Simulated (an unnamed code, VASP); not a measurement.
# One calculation of SiGe, two programs

```
Ge Si
1.0
     4.02363    0.00000    0.00000
    -2.01182    3.48457    0.00000
     0.00000    0.00000    6.40614
Ge Si
2 2
Direct
  0.33333 0.66667 0.99837
  0.66667 0.33333 0.49837
  0.33333 0.66667 0.37663
  0.66667 0.33333 0.87663
```

Change from the starting cell: epitaxial_xy strain +3.0%.

Alike in both runs: task single point; functional r2SCAN; k mesh 12 × 12 × 4; occupations fermi-dirac, width 0.02 eV; no spin polarisation.

|  | VASP | unnamed code |
| --- | --- | --- |
| version | VASP 6.6.1 | unnamed code |
| potentials or method | VASP PAW PBE potentials, release 64 (Ge_d, Si) | plane waves, PAW |
| plane-wave cutoff (eV) | 520 | 500 |
| valence electrons in the cell | 36 | 36 |

```csv
,VASP,unnamed code,unnamed code less VASP
pressure (GPa),-3.9,-3.8,+0.04
"traceless stress, the component that is largest in VASP (GPa)",3.96,3.96,-0.003
```

VASP's potentials were made for PBE, not for r2SCAN.

Run times:

- unnamed code: 14 s of wall time on 2 threads of an Arm Neoverse V2, started by `dft run input.yaml --threads 2 --pin off --max-ram 2211MiB --backend cpu --events-out ev --progress --plain --runs-dir out`.

Each run was timed once on a host shared with other jobs, which can slow it. A run may also have computed things that aren't shown. The unnamed code was a development build.
